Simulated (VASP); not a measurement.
Input of a VASP 6.6.1 run:

Contents of INCAR:

```
SYSTEM = Nb2B5
PREC = Accurate
ENCUT = 600
EDIFF = 1E-7
ISMEAR = 0
SIGMA = 0.1
LREAL = .FALSE.
LASPH = .TRUE.
NELM = 100
ALGO = Normal
ISIF = 3
LWAVE = .FALSE.
LCHARG = .FALSE.
GGA = PE
IBRION = 2
NSW = 90
EDIFFG = -0.04
```

The input KPOINTS:

```
regular mesh
0
G
  4 4 4
  0 0 0
```

File POSCAR:

```
Nb2B5
1.0
    0.0000000000      5.0714618500      5.0714618500
    5.0714618500      0.0000000000      5.0714618500
    5.0714618500      5.0714618500      0.0000000000
Nb B
4 10
Direct
    0.1250000000      0.1250000000      0.1250000000
    0.6250000000      0.1250000000      0.1250000000
    0.1250000000      0.1250000000      0.6250000000
    0.1250000000      0.6250000000      0.1250000000
    0.7500000000      0.7500000000      0.7500000000
    0.5000000000      0.5000000000      0.5000000000
    0.8755000200      0.8755000200      0.8755000200
    0.8765000700      0.3744999800      0.3744999800
    0.8755000200      0.8755000200      0.3734999300
    0.3744999800      0.8765000700      0.3744999800
    0.3734999300      0.8755000200      0.8755000200
    0.3744999800      0.3744999800      0.3744999800
    0.8755000200      0.3734999300      0.8755000200
    0.3744999800      0.3744999800      0.8765000700
```

Potentials or basis: VASP PAW PBE potentials, release 64 (Nb_sv, B).

Command:

```console
$ cat potpaw_PBE.64/Nb_sv/POTCAR potpaw_PBE.64/B/POTCAR > POTCAR
$ mpirun -np 1 vasp_std > vasp.out
```

Problem. Predict the relaxed cell.

Solution. a = 6.209 Å, b = 6.209 Å, c = 6.209 Å, α = 60.00°, β = 60.00°, γ = 60.00°.

Problem. Predict the band gap on the k mesh.

Solution. Zero (bands 41 and 42 overlap by 0.50 eV).

Problem. What does it give for the space group after relaxing (to 0.1 Å)?

Solution. Fd-3m (No. 227).

The path:
| step | energy change (eV) | largest force (eV/Å) | pressure (GPa) | volume (Å³) |
| --- | --- | --- | --- | --- |
| 1 | 0.0000 | 0.2229 | -27.50 | 260.87 |
| 2 | -8.4947 | 3.8056 | 23.58 | 157.80 |
| 3 | -9.8069 | 2.6892 | 0.48 | 177.87 |
| 4 | -11.8774 | 1.6098 | 3.77 | 168.33 |
| 5 | -12.4211 | 0.3791 | 9.82 | 160.68 |
| 6 | -12.4520 | 0.5284 | -6.90 | 177.20 |
| 7 | -12.6980 | 0.1211 | 0.40 | 168.86 |
| 8 | -12.6980 | 0.1123 | 0.57 | 168.69 |
| 9 | -12.7023 | 0.0051 | 0.08 | 169.22 |

Caveat: the volume moved by over 15 % at a fixed basis, so the end points are rough.

The PBE cell relaxation behind this (14 atoms in its input) took 15 min of wall time on one MPI rank of Intel Xeon 6975P-C (Granite Rapids). The host was shared, so the time is rough.
